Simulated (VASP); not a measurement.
# LiGa12O18 (a cell with a defect) in VASP: further runs

LiGa12O18 (a cell with a defect) is run at these levels: PBE; tasks: single point.

Program: VASP 6.6.1. These are calculated values, not measurements. Logs are shortened: lines on timing, memory, paths and dates and some standing lists are left out, and cuts for length are marked.

**1. The cell of the first run**

The cell holds a defect, 31 atoms: a = 9.250 Å, b = 5.877 Å, c = 6.416 Å, α = 103.29°, β = 103.90°, γ = 90.00°.

**2. Single point, PBE**

File INCAR:

```
ALGO = Normal
EDIFF = 1E-7
ENCUT = 520
GGA = PE
ISIF = 2
ISMEAR = -1
LASPH = T
LCHARG = F
LREAL = Auto
LWAVE = F
NBANDS = 154
NELECT = 266.0
NELM = 60
PREC = Accurate
SIGMA = 0.01
```

File KPOINTS:

```
Automatic mesh
0
Gamma
  1 1 1
  0.25 0.25 0.25
```

File POSCAR:

```
LiGa12O18
1.0
    0.0000000000      9.2496621800      0.0000000000
   -1.3977182400      0.0000000000      5.7085775500
    6.2279771500     -1.5416103600      0.0067278600
Ga O Li
12 18 1
Direct
    0.1171128222      0.6793059611      0.6812331244
    0.2233815911      0.3037409392      0.3224344282
    0.3049477051      0.2006720578      0.8213601098
    0.0316538409      0.7890791487      0.1600043312
    0.4445579903      0.6845033423      0.6747445769
    0.5522890888      0.3059839078      0.3148301996
    0.6332511900      0.2003433200      0.8117917569
    0.3643075807      0.7865209374      0.1810730247
    0.7777097728      0.6786467357      0.6821604862
    0.8822649791      0.3458289757      0.3037330455
    0.9765663636      0.2191494967      0.8461982313
    0.6871094542      0.7880185690      0.1579830664
    0.1718259003      0.7353980531      0.0015136973
    0.1714688234      0.2566727480      1.0020591006
    0.2726650458      0.4284632515      0.6486908678
    0.0538799498      0.5704999797      0.3434410846
    0.0466844089      0.1046149426      0.3175582000
    0.2763430873      0.8886438088      0.6657247708
    0.4945551633      0.7347322698     -0.0028449534
    0.5002455100      0.2514649342      0.9918342628
    0.6096510920      0.4306451391      0.6462421857
    0.3915443920      0.5560336860      0.3459618385
    0.3903660020      0.0999725191      0.3296920274
    0.6121866321      0.8857586939      0.6707638744
    0.8335718434      0.7355005608      0.0026770409
    0.8270527198      0.2597293063      0.9891872177
    0.9429292850      0.4274358749      0.6498589865
    0.7256062988      0.5713396839      0.3445534313
    0.7260084814      0.1027931877      0.3209216838
    0.9495258510      0.8951083266      0.6939356280
    0.9098367425      1.0099433661      0.4573480595
```

Potentials or basis: VASP PAW PBE potentials, release 64 (Ga_d, O, Li_sv).

On the command line:

```
cat potpaw_PBE.64/Ga_d/POTCAR potpaw_PBE.64/O/POTCAR potpaw_PBE.64/Li_sv/POTCAR > POTCAR
mpirun -np 1 vasp_std > vasp.out
```

OUTCAR:

```text
EDIFF = 1E-7
   ENCUT = 520
   GGA = PE
   ISIF = 2
   ISMEAR = -1
   LASPH = T
   LREAL = Auto
   NELECT = 266.0
   NELM = 60
   PREC = Accurate

 ion  position               nearest neighbor table
   1  0.117  0.679  0.681-  13 1.94  18 1.95  30 2.01  16 2.05  15 2.07  27 2.13
   2  0.223  0.304  0.322-  14 1.95  23 1.95  15 1.99  17 2.00  22 2.10  16 2.22
   3  0.305  0.201  0.821-  20 1.86  18 1.86  14 1.87  15 1.91
   4  0.032  0.789  0.160-  13 1.82  25 1.85  17 1.88  16 1.91  31 2.55
   5  0.445  0.685  0.675-  24 1.96  19 1.96  18 1.96  22 2.01  15 2.14  21 2.14
   6  0.552  0.306  0.315-  23 1.96  20 1.96  29 2.00  21 2.02  22 2.10  28 2.18
   7  0.633  0.200  0.812-  24 1.85  20 1.86  26 1.86  21 1.89
   8  0.364  0.787  0.181-  13 1.86  23 1.86  19 1.86  22 1.88
   9  0.778  0.679  0.682-  25 1.94  24 1.95  30 2.01  28 2.05  21 2.07  27 2.14
  10  0.882  0.346  0.304-  26 1.90  28 1.99  16 1.99  29 2.07  17 2.08  27 2.09  31 2.39
  11  0.977  0.219  0.846-  26 1.82  14 1.83  30 1.92  27 1.92  31 2.44
  12  0.687  0.788  0.158-  19 1.82  25 1.85  29 1.89  28 1.92  31 2.57
  13  0.172  0.735  0.002-   4 1.82   8 1.86   1 1.94
  14  0.171  0.257  0.002-  11 1.83   3 1.87   2 1.95
  15  0.273  0.428  0.649-   3 1.91   2 1.99   1 2.07   5 2.14
  16  0.054  0.570  0.343-   4 1.91  10 1.99   1 2.05   2 2.22
  17  0.047  0.105  0.318-  31 1.87   4 1.88   2 2.00  10 2.08
  18  0.276  0.889  0.666-   3 1.86   1 1.95   5 1.96
  19  0.495  0.735  0.997-  12 1.82   8 1.86   5 1.96
  20  0.500  0.251  0.992-   3 1.86   7 1.86   6 1.96
  21  0.610  0.431  0.646-   7 1.89   6 2.02   9 2.07   5 2.14
  22  0.392  0.556  0.346-   8 1.88   5 2.01   6 2.10   2 2.10
  23  0.390  0.100  0.330-   8 1.86   2 1.95   6 1.96
  24  0.612  0.886  0.671-   7 1.85   9 1.95   5 1.96
  25  0.834  0.736  0.003-  12 1.85   4 1.85   9 1.94
  26  0.827  0.260  0.989-  11 1.82   7 1.86  10 1.90
  27  0.943  0.427  0.650-  11 1.92  10 2.09   1 2.13   9 2.14
  28  0.726  0.571  0.345-  12 1.92  10 1.99   9 2.05   6 2.18
  29  0.726  0.103  0.321-  31 1.86  12 1.89   6 2.00  10 2.07
  30  0.950  0.895  0.694-  31 1.76  11 1.92   1 2.01   9 2.01
  31  0.910  0.010  0.457-  30 1.76  29 1.86  17 1.87  10 2.39  11 2.44   4 2.55  12 2.57

  LATTYP: Found a triclinic cell.
 ALAT       =     5.8771994966
 B/A-ratio  =     1.6412011407
 C/A-ratio  =     2.7541529852
 COS(alpha) =     0.0064926560
 COS(beta)  =     0.5439765005
 COS(gamma) =     0.7621873503

  Lattice vectors:

 A1 = (   1.3977182400,   0.0000000000,  -5.7085775500)
 A2 = (   7.6256953900,  -1.5416103600,  -5.7018496900)
 A3 = (  -9.6605178200,  -6.1664414600, -11.4306108200)

Analysis of symmetry for initial positions (statically):
=====================================================================
 Subroutine PRICEL returns:
 Original cell was already a primitive cell.

 Routine SETGRP: Setting up the symmetry group for a
 triclinic supercell.

 Subroutine GETGRP returns: Found  1 space group operations
 (whereof  1 operations were pure point group operations)
 out of a pool of  2 trial point group operations.

The static configuration has the point symmetry C_1 .

Analysis of symmetry for dynamics (positions and initial velocities):
=====================================================================
 Subroutine PRICEL returns:
 Original cell was already a primitive cell.

 Routine SETGRP: Setting up the symmetry group for a
 triclinic supercell.

 Subroutine GETGRP returns: Found  1 space group operations
 (whereof  1 operations were pure point group operations)
 out of a pool of  2 trial point group operations.

The dynamic configuration has the point symmetry C_1 .

 Subroutine INISYM returns: Found  1 space group operations
 (whereof  1 operations are pure point group operations),
 and found     1 'primitive' translations

----------------------------------------------------------------------------------------

                                     Primitive cell

  volume of cell :     328.9392

  direct lattice vectors                    reciprocal lattice vectors
     0.000000000  9.249662180  0.000000000     0.026753887  0.108112056  0.006550563
    -1.397718240  0.000000000  5.708577550    -0.000189185  0.000000000  0.175128666
     6.227977150 -1.541610360  0.006727860     0.160523321  0.000000000  0.039303377

  length of vectors
     9.249662180  5.877199497  6.415941641     0.111565663  0.175128768  0.165264914

  position of ions in fractional coordinates (direct lattice)
     0.117112822  0.679305961  0.681233124
     0.223381591  0.303740939  0.322434428
     0.304947705  0.200672058  0.821360110
     0.031653841  0.789079149  0.160004331
     0.444557990  0.684503342  0.674744577
     0.552289089  0.305983908  0.314830200
[... 23 lines left out ...]
     0.949525851  0.895108327  0.693935628
     0.909836742  0.009943366  0.457348059

  ion indices of the primitive-cell ions
   primitive index   ion index
                 1           1
                 2           2
                 3           3
                 4           4
                 5           5
                 6           6
[... 23 lines left out ...]
                30          30
                31          31

----------------------------------------------------------------------------------------

 KPOINTS: Automatic mesh

Automatic generation of k-mesh.
 Grid dimensions read from file:
 generate k-points for:    1    1    1

 Generating k-lattice:

  Cartesian coordinates                     Fractional coordinates (reciprocal lattice)
     0.026753887  0.108112056  0.006550563     1.000000000  0.000000000  0.000000000
    -0.000189185  0.000000000  0.175128666     0.000000000  1.000000000  0.000000000
     0.160523321  0.000000000  0.039303377     0.000000000 -0.000000000  1.000000000

  Length of vectors
     0.111565663  0.175128768  0.165264914

  Shift w.r.t. Gamma in fractional coordinates (k-lattice)
     0.250000000  0.250000000  0.250000000

 Subroutine IBZKPT returns following result:
 ===========================================

 Found      1 irreducible k-points:

 Following reciprocal coordinates:
            Coordinates               Weight
  0.250000  0.250000  0.250000      2.000000
   k-points           NKPTS =      1   k-points in BZ     NKDIM =      1   number of bands    NBANDS=    154
   number of dos      NEDOS =    301   number of ions     NIONS =     31
   total plane-waves  NPLWV = 161280
   dimension x,y,z NGX =    70 NGY =   48 NGZ =   48
   dimension x,y,z NGXF=   140 NGYF=   96 NGZF=   96
   ions per type =              12  18   1
   NGX,Y,Z   is equivalent  to a cutoff of  12.58, 13.58, 12.44 a.u.
   NGXF,Y,Z  is equivalent  to a cutoff of  25.16, 27.16, 24.87 a.u.
 SYSTEM =  unknown system
   PREC   = accura    normal or accurate (medium, high low for compatibility)
   ISTART =      0    job   : 0-new  1-cont  2-samecut
   ICHARG =      2    charge: 1-file 2-atom 10-const
   ISPIN  =      1    spin polarized calculation?
   LNONCOLLINEAR =      F non collinear calculations
   LSORBIT =      F    spin-orbit coupling
   LASPH  =      T    aspherical Exc in radial PAW
   ENCUT  =  520.0 eV  38.22 Ry    6.18 a.u.  17.20 10.93 11.93*2*pi/ulx,y,z
   NELM   =     60;   NELMIN=  2; NELMDL= -5     # of ELM steps
   EDIFF  = 0.1E-06   stopping-criterion for ELM
   LREAL  =      T    real-space projection
   EDIFFG = 0.1E-05   stopping-criterion for IOM
   NSW    =      0    number of steps for IOM
   IBRION =     -1    ionic relax: 0-MD 1-quasi-New 2-CG
   NFREE  =      0    steps in history (QN), initial steepest desc. (CG)
   ISIF   =      2    stress and relaxation
   ISYM   =      2    0-nonsym 1-usesym 2-fastsym
   POTIM  = 0.5000    time-step for ionic-motion
   TEBEG  =    0.0;   TEEND  =   0.0 temperature during run
   PSTRESS=    0.0 pullay stress
   NELECT =     266.0000    total number of electrons
   NUPDOWN=      -1.0000    fix difference up-down
   EMIN   =  10.00;   EMAX   =-10.00  energy-range for DOS
   EFERMI =   0.00;   METHOD = LEGACY
   ISMEAR =    -1;   SIGMA  =   0.01  broadening in eV -4-tet -1-fermi 0-gaus
   EFERMI_NEDOS =   21; number of points for ismear=-14 and -15
   IALGO  =     38    algorithm
   IMIX   =      4    mixing-type and parameters
     AMIX     =   0.40;   BMIX     =  1.00
     AMIX_MAG =   1.60;   BMIX_MAG =  1.00
  volume/ion in A,a.u.               =      10.61        71.61
  Fermi-wavevector in a.u.,A,eV,Ry     =   1.525212  2.882232 31.650840  2.326271
  Thomas-Fermi vector in A             =   2.633413
   LORBIT       =      0    0 simple, 1 ext, 2 COOP (PROOUT), +10 PAW based schemes
   GGA     = PE    functional components
   LHFCALC =     F    Hartree Fock is set to
   AEXX    =    0.0000 exact exchange contribution
   IVDW    =     0    specifies the selected vdW correction
   LEPSILON=     F    determine dielectric tensor
   LRPA    =     F    only Hartree local field effects (RPA)
 non-spin polarized calculation
  energy-cutoff  :      520.00
  volume of cell :      328.94
 maximum number of plane-waves:      8866
 NGX is ok and might be reduce to    70

 number of electron     266.0000012 magnetization

 Free energy of the ion-electron system (eV)
  ---------------------------------------------------
  ext. energy  EPLUGINS =         0.00000000
  ---------------------------------------------------
  free energy    TOTEN  =      -187.54101574 eV

  energy without entropy =     -187.54101574  energy(sigma->0) =     -187.54101574

 E-fermi :   3.9006     XC(G=0): -11.4252

 val. band max:        3.5319266169   @ k =   0.2500   0.2500   0.2500
 cond. band min:       7.6838552938   @ k =   0.2500   0.2500   0.2500
 fundamental gap:      4.1519286769
 Fermi energy:         3.9005838798

 k-point     1 :       0.2500    0.2500    0.2500
  band No.  band energies     occupation
      1     -39.6004      2.00000
      2     -14.7221      2.00000
      3     -14.5417      2.00000
      4     -14.4140      2.00000
      5     -14.1516      2.00000
      6     -14.0737      2.00000
[... 137 lines left out ...]
    144      10.5005      0.00000
    145      11.1810      0.00000
 [bands above 145 left out]

------------------------ aborting loop because EDIFF is reached ----------------------------------------

  FORCE on cell =-STRESS in cart. coord.  units (eV):
  Direction    XX          YY          ZZ          XY          YZ          ZX
  --------------------------------------------------------------------------------------
  -------------------------------------------------------------------------------------
  Total        1.3065371     -3.2619305     -7.5217184      0.4748683      0.3010372      2.5524426
  in kB        6.3638022    -15.8880150    -36.6363343      2.3129600      1.4662741     12.4322839
  external PRESSURE =     -15.3868491 kB  Pullay stress =       0.0000000 kB

 VOLUME and BASIS-vectors are now :
 -----------------------------------------------------------------------------
  energy-cutoff  :      520.00
  volume of cell :      328.94
      direct lattice vectors                 reciprocal lattice vectors
     0.000000000  9.249662180  0.000000000     0.026753887  0.108112056  0.006550563
    -1.397718240  0.000000000  5.708577550    -0.000189185  0.000000000  0.175128666
     6.227977150 -1.541610360  0.006727860     0.160523321  0.000000000  0.039303377

 POSITION                                       TOTAL-FORCE (eV/Angst)
 -----------------------------------------------------------------------------------
      3.29323      0.03306      3.88245         0.010752     -0.003788      0.005307
      1.58357      1.56914      1.73610        -0.006650     -0.006274      0.002377
      4.83493      1.55445      1.15108        -0.005536      0.001748     -0.003120
     -0.10641      0.04612      4.50560        -0.009695      0.009293     -0.009058
      3.24555      3.07182      3.91208         0.009455      0.003275     -0.001140
      1.53308      4.62314      1.74885        -0.015707     -0.000151     -0.000711
[... 23 lines left out ...]
      3.07071      7.71301      5.11446         0.030288     -0.000903     -0.018472
      2.83446      7.71063      0.05984        -0.020188      0.005147     -0.000399
 -----------------------------------------------------------------------------------
    total drift:                               -0.015268      0.016254     -0.004293

  FREE ENERGIE OF THE ION-ELECTRON SYSTEM (eV)
  ---------------------------------------------------
  free  energy   TOTEN  =      -187.5410157421 eV

  energy  without entropy=     -187.5410157421  energy(sigma->0) =     -187.54101574
```

Run time: 1.9 min. Hardware: 1 thread of Oxide Virtual Turin-like, shared host; peak memory 0.36 GiB.

What came out:

| Property | Result |
| --- | --- |
| Free energy | -187.5410 eV |
| Largest force | 0.035 eV/Å |

Forces on the atoms (eV/Å):
```
Ga   0.011 -0.004  0.005
Ga  -0.007 -0.006  0.002
Ga  -0.006  0.002 -0.003
Ga  -0.010  0.009 -0.009
Ga   0.009  0.003 -0.001
Ga  -0.016  0.000 -0.001
Ga  -0.005 -0.003 -0.006
Ga   0.008  0.000  0.005
Ga   0.005  0.001  0.007
Ga   0.000  0.001 -0.011
Ga   0.014 -0.001  0.003
Ga  -0.006 -0.008 -0.007
O   -0.006 -0.001 -0.005
O    0.000  0.000  0.007
O    0.011  0.000  0.000
O   -0.003  0.015 -0.001
O    0.011  0.009  0.015
O   -0.020 -0.002  0.011
O   -0.008 -0.002 -0.006
O    0.012  0.002  0.009
O    0.011 -0.004  0.001
O   -0.013 -0.002 -0.003
O    0.017 -0.001 -0.012
O   -0.021  0.006  0.012
O   -0.003  0.001 -0.001
O   -0.001  0.000  0.002
O   -0.008  0.000 -0.008
O   -0.002 -0.011  0.005
O    0.015 -0.007  0.009
O    0.030 -0.001 -0.018
Li  -0.020  0.005  0.000
```

Caveat: the k points lie up to 1.10 Å⁻¹ apart, too coarse for converged energies, forces and pressures; the cell carries a net charge on a neutralising background, which shifts energy and pressure; the cell is charged against a uniform background, so pressure and absolute levels hang on convention; the cutoff is under 1.25 times the usual one of these potentials, so pressure, stress and relaxed cells hold a basis-set (Pulay) error.

**3. Single point, PBE**

File INCAR:

```
PREC     = Accurate       # precision mode
ENCUT    = 520            # plane-wave cutoff, eV
EDIFF    = 1E-7           # SCF threshold, eV
ISMEAR   = -1             # smearing method
SIGMA    = 0.01           # smearing width, eV
LREAL    = Auto         
LASPH    = T              # aspherical terms in the spheres
NELM     = 100            # most SCF steps
ALGO     = Normal         # electronic algorithm
ISIF     = 2              # what is computed and relaxed
LWAVE    = F              # write WAVECAR
LCHARG   = F              # write CHGCAR
GGA      = PE             # functional
NBANDS   = 154            # bands
NELECT   = 266.0
```

KPOINTS is that of step 2.

File POSCAR:

```
LiGa12O18
1.0
    0.0000000000      9.2496621800      0.0000000000
   -1.3977182400      0.0000000000      5.7085775500
    6.2279771500     -1.5416103600      0.0067278600
Ga O Li
12 18 1
Direct
    0.1165771964      0.6672490821      0.6808806633
    0.2262846657      0.3041358528      0.3180652692
    0.3042163363      0.1979091182      0.8200900648
    0.0300774723      0.7811816395      0.1499778827
    0.4437499806      0.6854660392      0.6762859408
    0.5538557100      0.3054825606      0.3154216048
    0.6305136045      0.2024721223      0.8100924035
    0.3664316770      0.7863178756      0.1808045871
    0.7735445109      0.6830553275      0.6802597036
    0.8808595707      0.3398503442      0.3072231928
    0.9737836578      0.2134136640      0.8545881018
    0.6916787177      0.7915847458      0.1672286864
    0.1745244989      0.7306800923      0.0000043180
    0.1710306269      0.2581622911      0.9992093730
    0.2733222806      0.4246205319      0.6456383454
    0.0499775466      0.5714370802      0.3424733230
    0.0498231051      0.1023220126      0.2975472290
    0.2731891240      0.8859158594      0.6647899721
    0.4986565772      0.7378493320      0.0001290097
    0.4991033853      0.2516083035      0.9922155086
    0.6081367764      0.4331770853      0.6461215924
    0.3910092072      0.5562559864      0.3459590628
    0.3921658328      0.0996294647      0.3287039870
    0.6084570966      0.8887353552      0.6665274320
    0.8311659744      0.7320529863     -0.0009279399
    0.8226396937      0.2598807869      0.9916041706
    0.9485311893      0.4145247716      0.6495669038
    0.7248651843      0.5685980959      0.3477591323
    0.7316071834      0.1024404075      0.3307128104
    0.9492121493      0.8891013054      0.6995163930
    0.9519338570      1.0179677869      0.4784500764
```

Potentials or basis: VASP PAW PBE potentials, release 64 (Ga_d, O, Li_sv).

On the command line:

```
cat potpaw_PBE.64/Ga_d/POTCAR potpaw_PBE.64/O/POTCAR potpaw_PBE.64/Li_sv/POTCAR > POTCAR
mpirun -np 1 vasp_std > vasp.out
```

It took 3.7 min on 1 thread of Oxide Virtual Turin-like, shared host; peak memory 0.35 GiB.

Results (log left out):

```yaml
Free_energy: -187.3824 eV
Largest_force: 0.530 eV/Å
```

Forces in eV/Å, atoms in the order of the input:
```
Ga  -0.001  0.011  0.056
Ga   0.009 -0.021 -0.024
Ga  -0.008  0.004  0.002
Ga   0.023  0.026  0.006
Ga   0.013  0.012 -0.012
Ga  -0.006  0.022 -0.011
Ga   0.002  0.023  0.000
Ga   0.017 -0.010 -0.024
Ga   0.039  0.047 -0.013
Ga  -0.061  0.040  0.041
Ga  -0.015  0.025  0.031
Ga  -0.030  0.011 -0.027
O   -0.005 -0.002  0.001
O    0.037  0.016  0.004
O    0.029  0.005  0.007
O   -0.008  0.040 -0.004
O    0.084  0.008  0.023
O   -0.006  0.033 -0.006
O   -0.022  0.013 -0.017
O    0.017  0.012 -0.002
O    0.033  0.020 -0.023
O   -0.023  0.019 -0.006
O    0.022  0.015 -0.015
O    0.001  0.035 -0.006
O    0.020  0.014  0.000
O   -0.001  0.038 -0.012
O    0.009 -0.046  0.033
O   -0.022  0.006  0.002
O    0.045  0.055 -0.009
O    0.021  0.015 -0.011
Li  -0.211 -0.486  0.014
```

Levels at points of the mesh, in eV from the Fermi level:
```
           k point  band 131  band 132  band 133  band 134  band 135  band 136
(0.25, 0.25, 0.25)     -0.66     -0.56     -0.39      3.76      4.45      5.04
```

Caveat: the k points lie up to 1.10 Å⁻¹ apart, too coarse for converged energies, forces and pressures; the cell carries a net charge on a neutralising background, which shifts energy and pressure; the cell is charged against a uniform background, so pressure and absolute levels hang on convention; the cutoff is under 1.25 times the usual one of these potentials, so pressure, stress and relaxed cells hold a basis-set (Pulay) error.
